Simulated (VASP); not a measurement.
# Ga3SbN2 (P6/mmm) in VASP: single point with PBE

Aim: the single point of Ga3SbN2 with PBE.

Program: VASP 6.6.1. These are calculated values, not measurements. Logs are shortened: lines on timing, memory, paths and dates and some standing lists are left out, and cuts for length are marked.

### Step 1. The cell of the first run

Symmetry: P6/mmm, No. 191, hexagonal system. The conventional cell has a = 5.280 Å, b = 5.280 Å, c = 6.623 Å, α = 90.00°, β = 90.00°, γ = 120.00°. Ga (site symmetry mmm) has 4 Ga at 2.64 Å and 4 N at 2.98 Å within 3.5 Å. Sb (site symmetry 6/mmm) has 2 N at 1.94 Å within 2.6 Å. Within 2.6 Å of N (site symmetry 6mm) lie 1 Sb at 1.94 Å.

The cell was generated, and may not be a known phase.

### Step 2. Single point, PBE

Contents of INCAR:

```
SYSTEM = Ga3SbN2
  ALGO = Normal
  EDIFF = 1E-6
  ENCUT = 700
  GGA = PE
  GGA_COMPAT = .FALSE.
  ISIF = 2
  ISMEAR = 0
  LASPH = .TRUE.
  LCHARG = .TRUE.
  LELF = .TRUE.
  LREAL = .FALSE.
  LVHAR = .TRUE.
  LWAVE = .FALSE.
  NBANDS = 41
  NELM = 120
  PREC = Accurate
  SIGMA = 0.1
```

Contents of KPOINTS:

```
k-points
0
G
  12 12 6
  0 0 0
```

Contents of POSCAR:

```
Ga3SbN2
1.0
    5.2802614489      0.0000000000      0.0000000000
   -2.6401307245      4.5728405534      0.0000000000
    0.0000000000      0.0000000000      6.6231730421
Ga Sb N
3 1 2
Direct
    0.5000000000      0.0000000000      0.0000000000
    0.0000000000      0.5000000000      0.0000000000
    0.5000000000      0.5000000000      0.0000000000
    0.0000000000      0.0000000000      0.5000000000
    0.0000000000      0.0000000000      0.2071461294
    0.0000000000      0.0000000000      0.7928538706
```

Potentials or basis: VASP PAW PBE potentials, release 64 (Ga_d, Sb_d_GW, N).

Command:

```console
$ cat potpaw_PBE.64/Ga_d/POTCAR potpaw_PBE.64/Sb_d_GW/POTCAR potpaw_PBE.64/N/POTCAR > POTCAR
$ mpirun -np 1 vasp_std > vasp.out
```

OUTCAR:

```text
SYSTEM = Ga3SbN2
   EDIFF = 1E-6
   ENCUT = 700
   GGA = PE
   ISIF = 2
   ISMEAR = 0
   LASPH = .TRUE.
   LREAL = .FALSE.
   NELM = 120
   PREC = Accurate

 ion  position               nearest neighbor table
   1  0.500  0.000  0.000-   2 2.64   2 2.64   3 2.64   3 2.64
   2  0.000  0.500  0.000-   3 2.64   3 2.64   1 2.64   1 2.64
   3  0.500  0.500  0.000-   2 2.64   2 2.64   1 2.64   1 2.64
   4  0.000  0.000  0.500-   5 1.94   6 1.94
   5  0.000  0.000  0.207-   4 1.94
   6  0.000  0.000  0.793-   4 1.94

  LATTYP: Found a hexagonal cell.
 ALAT       =     5.2802614489
 C/A-ratio  =     1.2543267234

  Lattice vectors:

 A1 = (   5.2802614489,   0.0000000000,   0.0000000000)
 A2 = (  -2.6401307245,   4.5728405534,   0.0000000000)
 A3 = (   0.0000000000,   0.0000000000,   6.6231730421)

Analysis of symmetry for initial positions (statically):
=====================================================================
 Subroutine PRICEL returns:
 Original cell was already a primitive cell.

 Routine SETGRP: Setting up the symmetry group for a
 hexagonal supercell.

 Subroutine GETGRP returns: Found 24 space group operations
 (whereof 24 operations were pure point group operations)
 out of a pool of 24 trial point group operations.

The static configuration has the point symmetry D_6h.

Analysis of symmetry for dynamics (positions and initial velocities):
=====================================================================
 Subroutine PRICEL returns:
 Original cell was already a primitive cell.

 Routine SETGRP: Setting up the symmetry group for a
 hexagonal supercell.

 Subroutine GETGRP returns: Found 24 space group operations
 (whereof 24 operations were pure point group operations)
 out of a pool of 24 trial point group operations.

The dynamic configuration has the point symmetry D_6h.

 Subroutine INISYM returns: Found 24 space group operations
 (whereof 24 operations are pure point group operations),
 and found     1 'primitive' translations

----------------------------------------------------------------------------------------

                                     Primitive cell

  volume of cell :     159.9218

  direct lattice vectors                    reciprocal lattice vectors
     5.280261449  0.000000000  0.000000000     0.189384562  0.109341228  0.000000000
    -2.640130725  4.572840553  0.000000000     0.000000000  0.218682455  0.000000000
     0.000000000  0.000000000  6.623173042     0.000000000  0.000000000  0.150985033

  length of vectors
[... 95 lines left out ...]
   NFREE  =      0    steps in history (QN), initial steepest desc. (CG)
   ISIF   =      2    stress and relaxation
   ISYM   =      2    0-nonsym 1-usesym 2-fastsym
   POTIM  = 0.5000    time-step for ionic-motion
   TEBEG  =    0.0;   TEEND  =   0.0 temperature during run
   PSTRESS=    0.0 pullay stress
   NELECT =      64.0000    total number of electrons
   NUPDOWN=      -1.0000    fix difference up-down
   EMIN   =  10.00;   EMAX   =-10.00  energy-range for DOS
   EFERMI =   0.00;   METHOD = LEGACY
   ISMEAR =     0;   SIGMA  =   0.10  broadening in eV -4-tet -1-fermi 0-gaus
   EFERMI_NEDOS =   21; number of points for ismear=-14 and -15
   IALGO  =     38    algorithm
   IMIX   =      4    mixing-type and parameters
     AMIX     =   0.40;   BMIX     =  1.00
     AMIX_MAG =   1.60;   BMIX_MAG =  1.00
  volume/ion in A,a.u.               =      26.65       179.87
  Fermi-wavevector in a.u.,A,eV,Ry     =   1.206421  2.279805 19.802628  1.455452
  Thomas-Fermi vector in A             =   2.342089
   LORBIT       =      0    0 simple, 1 ext, 2 COOP (PROOUT), +10 PAW based schemes
   GGA     = PE    functional components
   LHFCALC =     F    Hartree Fock is set to
   AEXX    =    0.0000 exact exchange contribution
   IVDW    =     0    specifies the selected vdW correction
   LEPSILON=     F    determine dielectric tensor
   LRPA    =     F    only Hartree local field effects (RPA)
 non-spin polarized calculation
 Gauss-broadening in eV      SIGMA  =   0.10
  energy-cutoff  :      700.00
  volume of cell :      159.92
 maximum number of plane-waves:      6773
 NGX is ok and might be reduce to    48

 number of electron      63.9999974 magnetization

 Free energy of the ion-electron system (eV)
  ---------------------------------------------------
  ext. energy  EPLUGINS =         0.00000000
  ---------------------------------------------------
  free energy    TOTEN  =       -22.29218863 eV

  energy without entropy =      -22.27841117  energy(sigma->0) =      -22.28529990

 E-fermi :   2.1682     XC(G=0):  -8.2819

 val. band max:        2.1674234699   @ k =   0.3333   0.0833   0.3333
 cond. band min:       2.1734880499   @ k =   0.1667   0.1667   0.1667
 fundamental gap:      0.0060645800
 Fermi energy:         2.1681813834

 k-point     1 :       0.0000    0.0000    0.0000
  band No.  band energies     occupation
      1     -27.7207      2.00000
      2     -27.7181      2.00000
      3     -27.7181      2.00000
      4     -27.5293      2.00000
      5     -27.5293      2.00000
      6     -13.3511      2.00000
[... 1045 lines left out ...]
     40       6.5034      0.00000
     41       6.8264      0.00000

 [... further k-points ...]

------------------------ aborting loop because EDIFF is reached ----------------------------------------

  FORCE on cell =-STRESS in cart. coord.  units (eV):
  Direction    XX          YY          ZZ          XY          YZ          ZX
  --------------------------------------------------------------------------------------
  -------------------------------------------------------------------------------------
  Total       -0.0223329     -0.0223329      0.0825607      0.0000000      0.0000000     -0.0000000
  in kB       -0.2237423     -0.2237423      0.8271349      0.0000000      0.0000000     -0.0000000
  external PRESSURE =       0.1265501 kB  Pullay stress =       0.0000000 kB

 VOLUME and BASIS-vectors are now :
 -----------------------------------------------------------------------------
  energy-cutoff  :      700.00
  volume of cell :      159.92
      direct lattice vectors                 reciprocal lattice vectors
     5.280261449  0.000000000  0.000000000     0.189384562  0.109341228  0.000000000
    -2.640130725  4.572840553  0.000000000     0.000000000  0.218682455  0.000000000
     0.000000000  0.000000000  6.623173042     0.000000000  0.000000000  0.150985033

 POSITION                                       TOTAL-FORCE (eV/Angst)
 -----------------------------------------------------------------------------------
      2.64013      0.00000      0.00000        -0.000000      0.000000      0.000000
     -1.32007      2.28642      0.00000        -0.000000      0.000000      0.000000
      1.32007      2.28642      0.00000        -0.000000      0.000000      0.000000
      0.00000      0.00000      3.31159        -0.000000      0.000000      0.000000
      0.00000      0.00000      1.37196         0.000000      0.000000     -0.052179
      0.00000      0.00000      5.25121         0.000000     -0.000000      0.052179
 -----------------------------------------------------------------------------------
    total drift:                               -0.000000      0.000000      0.000000

  FREE ENERGIE OF THE ION-ELECTRON SYSTEM (eV)
  ---------------------------------------------------
  free  energy   TOTEN  =       -22.2921886323 eV

  energy  without entropy=      -22.2784111658  energy(sigma->0) =      -22.28529990
```

stdout:

```text
POSCAR found type information on POSCAR GaSbN
 POSCAR found :  3 types and       6 ions
 scaLAPACK will be used
 LDA part: xc-table for (Slater+PW92), standard interpolation
 POSCAR, INCAR and KPOINTS ok, starting setup
 FFT: planning ... GRIDC
 FFT: planning ... GRID_SOFT
 FFT: planning ... GRID
 WAVECAR not read
 entering main loop
```

Wall time 8.6 min (1 thread of Intel Xeon 6975P-C (Granite Rapids), shared host); peak memory 0.91 GiB.

Results:

| Property | Result |
| --- | --- |
| Free energy | -22.2922 eV |
| Pressure | 0.0 GPa |
| Largest force | 0.052 eV/Å |
| Band gap on the k mesh | zero (bands 32 and 33 overlap by 2.34 eV) |

Forces in eV/Å, atoms in the order of the input:
```
Ga   0.000  0.000  0.000
Ga   0.000  0.000  0.000
Ga   0.000  0.000  0.000
Sb   0.000  0.000  0.000
N    0.000  0.000 -0.052
N    0.000  0.000  0.052
```

Caveat: spin-orbit coupling is left out, which moves the levels of the heavy elements.
